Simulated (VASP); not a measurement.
# Hf in VASP: single point with RPBE

Aim: the single point of Hf with RPBE.

Everything below comes from runs of VASP 6.6.1. Logs are shortened: lines on timing, memory, paths and dates and some standing lists are left out, and cuts for length are marked.

## (1) The cell of the first run

The cell holds a single atom in a box, 1 atom: a = 14.000 Å, b = 14.400 Å, c = 14.800 Å, α = 90.00°, β = 90.00°, γ = 90.00°.

## (2) Single point, RPBE, collinear spin

INCAR reads:

```
SYSTEM = Hf
  PREC = Accurate
  ENCUT = 400
  EDIFF = 1E-6
  ISMEAR = -1
  SIGMA = 0.01
  LREAL = .FALSE.
  LASPH = .TRUE.
  NELM = 200
  ALGO = Normal
  ISIF = 2
  LWAVE = .FALSE.
  LCHARG = .TRUE.
  ISPIN = 2
  MAGMOM = 2
  LORBIT = 11
  LMAXMIX = 4
  GGA = RP
  LELF = .TRUE.
  LVHAR = .TRUE.
  NBANDS = 15
  ISYM = 0
  GGA_COMPAT = .FALSE.
```

KPOINTS reads:

```
Automatic mesh
0
G
  1 1 1
  0 0 0
```

POSCAR reads:

```
Hf
1.0
   14.0000000000      0.0000000000      0.0000000000
    0.0000000000     14.4000000000      0.0000000000
    0.0000000000      0.0000000000     14.8000000000
Hf
1
Direct
    0.5000000000      0.5000000000      0.5000000000
```

Potentials or basis: VASP PAW PBE potentials, release 64 (Hf_pv).

On the command line:

```bash
$ cat potpaw_PBE.64/Hf_pv/POTCAR > POTCAR
$ mpirun -np 1 vasp_gam > vasp.out
```

OUTCAR:

```text
SYSTEM = Hf
   PREC = Accurate
   ENCUT = 400
   EDIFF = 1E-6
   ISMEAR = -1
   LREAL = .FALSE.
   LASPH = .TRUE.
   NELM = 200
   ISIF = 2
   ISPIN = 2
   LORBIT = 11
   GGA = RP
   ISYM = 0

 ion  position               nearest neighbor table
   1  0.500  0.500  0.500-

IMPORTANT INFORMATION: All symmetrisations will be switched off!
NOSYMM: (Re-)initialisation of all symmetry stuff for point group C_1.

----------------------------------------------------------------------------------------

                                     Primitive cell

  volume of cell :    2983.6800

  direct lattice vectors                    reciprocal lattice vectors
    14.000000000  0.000000000  0.000000000     0.071428571  0.000000000  0.000000000
     0.000000000 14.400000000  0.000000000     0.000000000  0.069444444  0.000000000
     0.000000000  0.000000000 14.800000000     0.000000000  0.000000000  0.067567568

  length of vectors
    14.000000000 14.400000000 14.800000000     0.071428571  0.069444444  0.067567568

  position of ions in fractional coordinates (direct lattice)
     0.500000000  0.500000000  0.500000000

  ion indices of the primitive-cell ions
   primitive index   ion index
                 1           1

----------------------------------------------------------------------------------------

 KPOINTS: Automatic mesh

Automatic generation of k-mesh.
 Grid dimensions read from file:
 generate k-points for:    1    1    1

 Generating k-lattice:

  Cartesian coordinates                     Fractional coordinates (reciprocal lattice)
     0.071428571  0.000000000  0.000000000     1.000000000  0.000000000  0.000000000
     0.000000000  0.069444444  0.000000000     0.000000000  1.000000000  0.000000000
     0.000000000  0.000000000  0.067567568     0.000000000  0.000000000  1.000000000

  Length of vectors
     0.071428571  0.069444444  0.067567568

  Shift w.r.t. Gamma in fractional coordinates (k-lattice)
     0.000000000  0.000000000  0.000000000

 Subroutine IBZKPT returns following result:
 ===========================================

 Found      1 irreducible k-points:

 Following reciprocal coordinates:
            Coordinates               Weight
  0.000000  0.000000  0.000000      1.000000
   k-points           NKPTS =      1   k-points in BZ     NKDIM =      1   number of bands    NBANDS=     15
   number of dos      NEDOS =    301   number of ions     NIONS =      1
   total plane-waves  NPLWV = 903168
   dimension x,y,z NGX =    96 NGY =   96 NGZ =   98
   dimension x,y,z NGXF=   192 NGYF=  192 NGZF=  196
   ions per type =               1
   NGX,Y,Z   is equivalent  to a cutoff of  11.40, 11.08, 11.01 a.u.
   NGXF,Y,Z  is equivalent  to a cutoff of  22.80, 22.17, 22.02 a.u.
 SYSTEM =  Hf
   PREC   = accura    normal or accurate (medium, high low for compatibility)
   ISTART =      0    job   : 0-new  1-cont  2-samecut
   ICHARG =      2    charge: 1-file 2-atom 10-const
   ISPIN  =      2    spin polarized calculation?
   LNONCOLLINEAR =      F non collinear calculations
   LSORBIT =      F    spin-orbit coupling
   LASPH  =      T    aspherical Exc in radial PAW
   ENCUT  =  400.0 eV  29.40 Ry    5.42 a.u.  22.83 23.48 24.14*2*pi/ulx,y,z
   NELM   =    200;   NELMIN=  2; NELMDL= -5     # of ELM steps
   EDIFF  = 0.1E-05   stopping-criterion for ELM
   LREAL  =      F    real-space projection
   EDIFFG = 0.1E-04   stopping-criterion for IOM
   NSW    =      0    number of steps for IOM
   IBRION =     -1    ionic relax: 0-MD 1-quasi-New 2-CG
   NFREE  =      0    steps in history (QN), initial steepest desc. (CG)
   ISIF   =      2    stress and relaxation
   ISYM   =      0    0-nonsym 1-usesym 2-fastsym
   POTIM  = 0.5000    time-step for ionic-motion
   TEBEG  =    0.0;   TEEND  =   0.0 temperature during run
   PSTRESS=    0.0 pullay stress
   NELECT =      10.0000    total number of electrons
   NUPDOWN=      -1.0000    fix difference up-down
   EMIN   =  10.00;   EMAX   =-10.00  energy-range for DOS
   EFERMI =   0.00;   METHOD = LEGACY
   ISMEAR =    -1;   SIGMA  =   0.01  broadening in eV -4-tet -1-fermi 0-gaus
   EFERMI_NEDOS =   21; number of points for ismear=-14 and -15
   IALGO  =     38    algorithm
   IMIX   =      4    mixing-type and parameters
     AMIX     =   0.40;   BMIX     =  1.00
     AMIX_MAG =   1.60;   BMIX_MAG =  1.00
  volume/ion in A,a.u.               =    2983.68     20134.87
  Fermi-wavevector in a.u.,A,eV,Ry     =   0.244995  0.462974  0.816657  0.060023
  Thomas-Fermi vector in A             =   1.055438
   LORBIT       =     11    0 simple, 1 ext, 2 COOP (PROOUT), +10 PAW based schemes
   GGA     = RP    functional components
   LHFCALC =     F    Hartree Fock is set to
   AEXX    =    0.0000 exact exchange contribution
   IVDW    =     0    specifies the selected vdW correction
   LEPSILON=     F    determine dielectric tensor
   LRPA    =     F    only Hartree local field effects (RPA)
 spin polarized calculation
  energy-cutoff  :      400.00
  volume of cell :     2983.68
 maximum number of plane-waves:     27122
 NGX is ok and might be reduce to    90

 number of electron      10.0000001 magnetization       2.0000000

 Free energy of the ion-electron system (eV)
  ---------------------------------------------------
  ext. energy  EPLUGINS =         0.00000000
  ---------------------------------------------------
  free energy    TOTEN  =        -3.59300986 eV

  energy without entropy =       -3.59300986  energy(sigma->0) =       -3.59300986

 E-fermi :  -2.9351     XC(G=0):  -0.4980

 val. band max:       -3.2907079466   @ k =   0.0000   0.0000   0.0000
 cond. band min:      -2.5490044953   @ k =   0.0000   0.0000   0.0000
 fundamental gap:      0.7417034513
 Fermi energy:        -2.9350883521

 spin component 1

 k-point     1 :       0.0000    0.0000    0.0000
  band No.  band energies     occupation
      1     -35.6847      1.00000
      2     -35.6846      1.00000
      3     -35.6844      1.00000
      4      -5.1706      1.00000
      5      -3.2909      1.00000
      6      -3.2907      1.00000
      7      -2.5490      0.00000
      8      -2.5488      0.00000
      9      -2.5484      0.00000
     10      -1.4077      0.00000
     11      -1.4066      0.00000
     12      -1.4049      0.00000
     13      -0.2286      0.00000
     14       0.4798      0.00000
     15       0.5035      0.00000
 Fermi energy:        -2.9350883521

 spin component 2

 k-point     1 :       0.0000    0.0000    0.0000
  band No.  band energies     occupation
      1     -34.9019      1.00000
      2     -34.9014      1.00000
      3     -34.9008      1.00000
      4      -4.3825      1.00000
      5      -2.0473      0.00000
      6      -2.0470      0.00000
      7      -2.0467      0.00000
      8      -1.5383      0.00000
      9      -1.5378      0.00000
     10      -1.0125      0.00000
     11      -1.0107      0.00000
     12      -1.0084      0.00000
     13      -0.1614      0.00000
     14       0.5215      0.00000
     15       0.5603      0.00000

------------------------ aborting loop because EDIFF is reached ----------------------------------------

  FORCE on cell =-STRESS in cart. coord.  units (eV):
  Direction    XX          YY          ZZ          XY          YZ          ZX
  --------------------------------------------------------------------------------------
  -------------------------------------------------------------------------------------
  Total       -0.0092401     -0.0082490     -0.0078754     -0.0004993     -0.0006018     -0.0004081
  in kB       -0.0049618     -0.0044295     -0.0042290     -0.0002681     -0.0003232     -0.0002191
  external PRESSURE =      -0.0045401 kB  Pullay stress =       0.0000000 kB

 VOLUME and BASIS-vectors are now :
 -----------------------------------------------------------------------------
  energy-cutoff  :      400.00
  volume of cell :     2983.68
      direct lattice vectors                 reciprocal lattice vectors
    14.000000000  0.000000000  0.000000000     0.071428571  0.000000000  0.000000000
     0.000000000 14.400000000  0.000000000     0.000000000  0.069444444  0.000000000
     0.000000000  0.000000000 14.800000000     0.000000000  0.000000000  0.067567568

 POSITION                                       TOTAL-FORCE (eV/Angst)
 -----------------------------------------------------------------------------------
      7.00000      7.20000      7.40000         0.000000      0.000000      0.000000
 -----------------------------------------------------------------------------------
    total drift:                                0.000000      0.000000      0.000000

  FREE ENERGIE OF THE ION-ELECTRON SYSTEM (eV)
  ---------------------------------------------------
  free  energy   TOTEN  =        -3.5930098637 eV

  energy  without entropy=       -3.5930098637  energy(sigma->0) =       -3.59300986

 total charge

# of ion       s       p       d       tot
------------------------------------------
    1        0.560   5.899   1.320   7.779

 magnetization (x)

# of ion       s       p       d       tot
------------------------------------------
    1        0.023   0.010   1.320   1.353
```

Run time: 12 min. Hardware: 1 thread of Intel Xeon 8259CL, shared host; peak memory 1.9 GiB.

What came out:

```yaml
Free_energy: -3.5930 eV
Pressure: 0.0 GPa
Band_gap_on_the_k_mesh: 0.74 eV
Net_moment: 2.00 μB per cell
Site_moments: Hf +1.35 μB
Valence_electrons_inside_the_program's_atomic_spheres: Hf 7.78
```

Caveat: the PAW data sets were made with another functional, which shifts forces and pressure a little; spin-orbit coupling is left out, which moves the levels of the heavy elements.
